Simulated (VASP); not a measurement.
# VN (Fm-3m) in VASP: notebook

Aim: see how the results for VN move with the level of theory and the settings. Levels: PBE, PBE+U. Tasks: density of states, single point.

All numbers are computed with VASP 6.6.1; they aren't measurements. Logs are shortened: lines on timing, memory, paths and dates and some standing lists are left out, and cuts for length are marked.

### 1 The cell of the first run

It takes space group Fm-3m (No. 225, cubic). Conventional cell: a = 4.125 Å, b = 4.125 Å, c = 4.125 Å, α = 90.00°, β = 90.00°, γ = 90.00°. Within 2.7 Å of V (site symmetry m-3m) lie 6 N at 2.06 Å. N (site symmetry m-3m) has 6 V at 2.06 Å within 2.7 Å.

### 2 Density of states, PBE

File POSCAR:

```
VN
1.0
    0.0000000000      2.0624650000      2.0624650000
    2.0624650000      0.0000000000      2.0624650000
    2.0624650000      2.0624650000      0.0000000000
V N
1 1
Direct
    0.0000000000      0.0000000000      0.0000000000
    0.5000000000      0.5000000000      0.5000000000
```

File INCAR.step1:

```
ALGO = Normal ; EDIFF = 1E-6
ENCUT = 520 ; GGA = PE
GGA_COMPAT = F ; ISIF = 2
ISMEAR = 0 ; LASPH = T
LCHARG = T ; LMAXMIX = 4
LORBIT = 11 ; LREAL = F
LWAVE = F ; NBANDS = 16
NEDOS = 2001 ; NELM = 120
PREC = Accurate ; SIGMA = 0.1
```

File KPOINTS.step1:

```
k-points
0
Gamma
  2 2 2
```

File INCAR.step2:

```
ALGO = Normal ; EDIFF = 1E-6
ENCUT = 520 ; GGA = PE
GGA_COMPAT = F ; ICHARG = 11
ISIF = 2 ; ISMEAR = 0
LASPH = T ; LCHARG = F
LMAXMIX = 4 ; LORBIT = 10
LREAL = F ; LWAVE = F
NBANDS = 16 ; NEDOS = 1001
NELM = 120 ; PREC = Accurate
SIGMA = 0.1
```

File KPOINTS.step2:

```
k-points
0
Gamma
  3 3 3
```

Potentials or basis: VASP PAW PBE potentials, release 64 (V_sv, N).

On the command line:

```console
$ cat potpaw_PBE.64/V_sv/POTCAR potpaw_PBE.64/N/POTCAR > POTCAR
$ cp INCAR.step1 INCAR
$ cp KPOINTS.step1 KPOINTS
$ mpirun -np 1 vasp_std > vasp.out
$ cp INCAR.step2 INCAR
$ cp KPOINTS.step2 KPOINTS
$ mpirun -np 1 vasp_std > vasp.out
```

OUTCAR:

```text
EDIFF = 1E-6
   ENCUT = 520
   GGA = PE
   ICHARG = 11
   ISIF = 2
   ISMEAR = 0
   LASPH = T
   LORBIT = 10
   LREAL = F
   NELM = 120
   PREC = Accurate

 ion  position               nearest neighbor table
   1  0.000  0.000  0.000-   2 2.06   2 2.06   2 2.06   2 2.06   2 2.06   2 2.06
   2  0.500  0.500  0.500-   1 2.06   1 2.06   1 2.06   1 2.06   1 2.06   1 2.06

  LATTYP: Found a face centered cubic cell.
 ALAT       =     4.1249300000

  Lattice vectors:

 A1 = (   0.0000000000,   2.0624650000,   2.0624650000)
 A2 = (   2.0624650000,   0.0000000000,   2.0624650000)
 A3 = (   2.0624650000,   2.0624650000,   0.0000000000)

Analysis of symmetry for initial positions (statically):
=====================================================================
 Subroutine PRICEL returns:
 Original cell was already a primitive cell.

 Routine SETGRP: Setting up the symmetry group for a
 face centered cubic supercell.

 Subroutine GETGRP returns: Found 48 space group operations
 (whereof 48 operations were pure point group operations)
 out of a pool of 48 trial point group operations.

The static configuration has the point symmetry O_h .

Analysis of symmetry for dynamics (positions and initial velocities):
=====================================================================
 Subroutine PRICEL returns:
 Original cell was already a primitive cell.

 Routine SETGRP: Setting up the symmetry group for a
 face centered cubic supercell.

 Subroutine GETGRP returns: Found 48 space group operations
 (whereof 48 operations were pure point group operations)
 out of a pool of 48 trial point group operations.

The dynamic configuration has the point symmetry O_h .

 Subroutine INISYM returns: Found 48 space group operations
 (whereof 48 operations are pure point group operations),
 and found     1 'primitive' translations

----------------------------------------------------------------------------------------

                                     Primitive cell

  volume of cell :      17.5465

  direct lattice vectors                    reciprocal lattice vectors
     0.000000000  2.062465000  2.062465000    -0.242428356  0.242428356  0.242428356
     2.062465000  0.000000000  2.062465000     0.242428356 -0.242428356  0.242428356
     2.062465000  2.062465000  0.000000000     0.242428356  0.242428356 -0.242428356

  length of vectors
     2.916765975  2.916765975  2.916765975     0.419898230  0.419898230  0.419898230

  position of ions in fractional coordinates (direct lattice)
     0.000000000  0.000000000  0.000000000
     0.500000000  0.500000000  0.500000000

  ion indices of the primitive-cell ions
   primitive index   ion index
                 1           1
                 2           2

----------------------------------------------------------------------------------------

 KPOINTS: k-points

Automatic generation of k-mesh.
 Grid dimensions read from file:
 generate k-points for:    3    3    3

 Generating k-lattice:

  Cartesian coordinates                     Fractional coordinates (reciprocal lattice)
    -0.080809452  0.080809452  0.080809452     0.333333333  0.000000000  0.000000000
     0.080809452 -0.080809452  0.080809452     0.000000000  0.333333333  0.000000000
     0.080809452  0.080809452 -0.080809452     0.000000000  0.000000000  0.333333333

  Length of vectors
     0.139966077  0.139966077  0.139966077

  Shift w.r.t. Gamma in fractional coordinates (k-lattice)
     0.000000000  0.000000000  0.000000000

 Subroutine IBZKPT returns following result:
 ===========================================

 Found      4 irreducible k-points:

 Following reciprocal coordinates:
            Coordinates               Weight
  0.000000  0.000000  0.000000      1.000000
  0.333333  0.000000  0.000000      8.000000
  0.333333  0.333333  0.000000      6.000000
 -0.333333  0.333333  0.000000     12.000000
   k-points           NKPTS =      4   k-points in BZ     NKDIM =      4   number of bands    NBANDS=     16
   number of dos      NEDOS =   1001   number of ions     NIONS =      2
   total plane-waves  NPLWV =  13824
   dimension x,y,z NGX =    24 NGY =   24 NGZ =   24
   dimension x,y,z NGXF=    48 NGYF=   48 NGZF=   48
   ions per type =               1   1
   NGX,Y,Z   is equivalent  to a cutoff of  13.68, 13.68, 13.68 a.u.
   NGXF,Y,Z  is equivalent  to a cutoff of  27.36, 27.36, 27.36 a.u.
 SYSTEM =  unknown system
   PREC   = accura    normal or accurate (medium, high low for compatibility)
   ISTART =      0    job   : 0-new  1-cont  2-samecut
   ICHARG =     11    charge: 1-file 2-atom 10-const
   ISPIN  =      1    spin polarized calculation?
   LNONCOLLINEAR =      F non collinear calculations
   LSORBIT =      F    spin-orbit coupling
   LASPH  =      T    aspherical Exc in radial PAW
   ENCUT  =  520.0 eV  38.22 Ry    6.18 a.u.   5.42  5.42  5.42*2*pi/ulx,y,z
   NELM   =    120;   NELMIN=  2; NELMDL=  0     # of ELM steps
   EDIFF  = 0.1E-05   stopping-criterion for ELM
   LREAL  =      F    real-space projection
   EDIFFG = 0.1E-04   stopping-criterion for IOM
   NSW    =      0    number of steps for IOM
   IBRION =     -1    ionic relax: 0-MD 1-quasi-New 2-CG
   NFREE  =      0    steps in history (QN), initial steepest desc. (CG)
   ISIF   =      2    stress and relaxation
   ISYM   =      2    0-nonsym 1-usesym 2-fastsym
   POTIM  = 0.5000    time-step for ionic-motion
   TEBEG  =    0.0;   TEEND  =   0.0 temperature during run
   PSTRESS=    0.0 pullay stress
   NELECT =      18.0000    total number of electrons
   NUPDOWN=      -1.0000    fix difference up-down
   EMIN   =  10.00;   EMAX   =-10.00  energy-range for DOS
   EFERMI =   0.00;   METHOD = LEGACY
   ISMEAR =     0;   SIGMA  =   0.10  broadening in eV -4-tet -1-fermi 0-gaus
   EFERMI_NEDOS =   21; number of points for ismear=-14 and -15
   IALGO  =     38    algorithm
   IMIX   =      4    mixing-type and parameters
     AMIX     =   0.40;   BMIX     =  1.00
     AMIX_MAG =   1.60;   BMIX_MAG =  1.00
  volume/ion in A,a.u.               =       8.77        59.20
  Fermi-wavevector in a.u.,A,eV,Ry     =   1.651084  3.120096 37.090533  2.726077
  Thomas-Fermi vector in A             =   2.739923
   LORBIT       =     10    0 simple, 1 ext, 2 COOP (PROOUT), +10 PAW based schemes
   GGA     = PE    functional components
   LHFCALC =     F    Hartree Fock is set to
   AEXX    =    0.0000 exact exchange contribution
   IVDW    =     0    specifies the selected vdW correction
   LEPSILON=     F    determine dielectric tensor
   LRPA    =     F    only Hartree local field effects (RPA)
 non-spin polarized calculation
 Gauss-broadening in eV      SIGMA  =   0.10
  energy-cutoff  :      520.00
  volume of cell :       17.55
 maximum number of plane-waves:       474
 NGX is ok and might be reduce to    24

 number of electron      18.0000005 magnetization

 Free energy of the ion-electron system (eV)
  ---------------------------------------------------
  ext. energy  EPLUGINS =         0.00000000
  ---------------------------------------------------
  free energy    TOTEN  =       -19.24167906 eV

  energy without entropy =      -19.19693753  energy(sigma->0) =      -19.21930830

 E-fermi :  11.3327     XC(G=0): -13.5779

 val. band max:       11.2544863714   @ k =  -0.3333   0.3333   0.0000
 cond. band min:      11.3598212311   @ k =   0.3333   0.0000   0.0000
 fundamental gap:      0.1053348597
 Fermi energy:        11.3326780513

 k-point     1 :       0.0000    0.0000    0.0000
  band No.  band energies     occupation
      1     -54.3159      2.00000
      2     -27.9112      2.00000
      3     -27.9112      2.00000
      4     -27.9112      2.00000
      5      -5.5644      2.00000
      6       9.8873      2.00000
      7       9.8873      2.00000
      8       9.8873      2.00000
      9      10.3682      2.00000
     10      10.3682      2.00000
     11      10.3682      2.00000
     12      10.8820      2.00000
     13      10.8820      2.00000
     14      18.1653      0.00000
     15      25.9617      0.00000
     16      31.5667      0.00000

 k-point     2 :       0.3333    0.0000    0.0000
  band No.  band energies     occupation
      1     -54.2643      2.00000
      2     -28.2552      2.00000
      3     -27.9452      2.00000
      4     -27.9452      2.00000
      5      -3.6657      2.00000
      6       4.6956      2.00000
      7       6.5605      2.00000
      8       6.5605      2.00000
      9      11.3598      0.70108
     10      11.3598      0.70108
     11      12.2141      0.00000
     12      15.7332      0.00000
     13      15.7332      0.00000
     14      19.5541      0.00000
     15      25.2574      0.00000
     16      28.1221      0.00000

 k-point     3 :       0.3333    0.3333    0.0000
  band No.  band energies     occupation
      1     -54.2476      2.00000
      2     -28.2143      2.00000
      3     -28.0258      2.00000
      4     -28.0258      2.00000
      5      -3.8673      2.00000
      6       5.0742      2.00000
      7       8.2167      2.00000
      8       8.5606      2.00000
      9       8.5606      2.00000
     10      11.5583      0.00142
     11      12.7331      0.00000
     12      12.7331      0.00000
     13      14.6254      0.00000
     14      22.5583      0.00000
     15      25.5756      0.00000
     16      25.8019      0.00000

 k-point     4 :      -0.3333    0.3333    0.0000
  band No.  band energies     occupation
      1     -54.2303      2.00000
      2     -28.2092      2.00000
      3     -28.1895      2.00000
      4     -28.0029      2.00000
      5      -3.1081      2.00000
      6       4.8981      2.00000
      7       5.8348      2.00000
      8       6.6758      2.00000
      9      11.2545      1.73119
     10      11.8684      0.00000
     11      12.8155      0.00000
     12      13.9431      0.00000
     13      15.4554      0.00000
     14      22.6147      0.00000
     15      23.9016      0.00000
     16      25.4812      0.00000

------------------------ aborting loop because EDIFF is reached ----------------------------------------

  FORCE on cell =-STRESS in cart. coord.  units (eV):
  Direction    XX          YY          ZZ          XY          YZ          ZX
  --------------------------------------------------------------------------------------
  -------------------------------------------------------------------------------------
  Total       12.5225294     12.5225294     12.5225294     -0.0000000      0.0000000     -0.0000000
  in kB     1143.4386911   1143.4386911   1143.4386911     -0.0000000      0.0000000     -0.0000000
  external PRESSURE =    1143.4386911 kB  Pullay stress =       0.0000000 kB

 VOLUME and BASIS-vectors are now :
 -----------------------------------------------------------------------------
  energy-cutoff  :      520.00
  volume of cell :       17.55
      direct lattice vectors                 reciprocal lattice vectors
     0.000000000  2.062465000  2.062465000    -0.242428356  0.242428356  0.242428356
     2.062465000  0.000000000  2.062465000     0.242428356 -0.242428356  0.242428356
     2.062465000  2.062465000  0.000000000     0.242428356  0.242428356 -0.242428356

 POSITION                                       TOTAL-FORCE (eV/Angst)
 -----------------------------------------------------------------------------------
      0.00000      0.00000      0.00000         0.000000      0.000000      0.000000
      2.06246      2.06246      2.06246        -0.000000     -0.000000     -0.000000
 -----------------------------------------------------------------------------------
    total drift:                                0.000000     -0.000000     -0.000000

  FREE ENERGIE OF THE ION-ELECTRON SYSTEM (eV)
  ---------------------------------------------------
  free  energy   TOTEN  =       -19.2416790619 eV

  energy  without entropy=      -19.1969375317  energy(sigma->0) =      -19.21930830

 total charge

# of ion       s       p       d       tot
------------------------------------------
    1        2.246   6.287   3.410  11.942
    2        1.218   2.301   0.000   3.519
--------------------------------------------------
tot          3.464   8.588   3.410  15.461
```

Run time: 11 s. Hardware: 1 thread of Intel Xeon 8259CL, shared host; peak memory 0.14 GiB.

Results:

* Valence electrons inside the program's atomic spheres: V 11.94; N 3.52

Caveat: the k points lie up to 1.32 Å⁻¹ apart; the run has no spin polarisation.

(Part 1 of 2 ends here.)
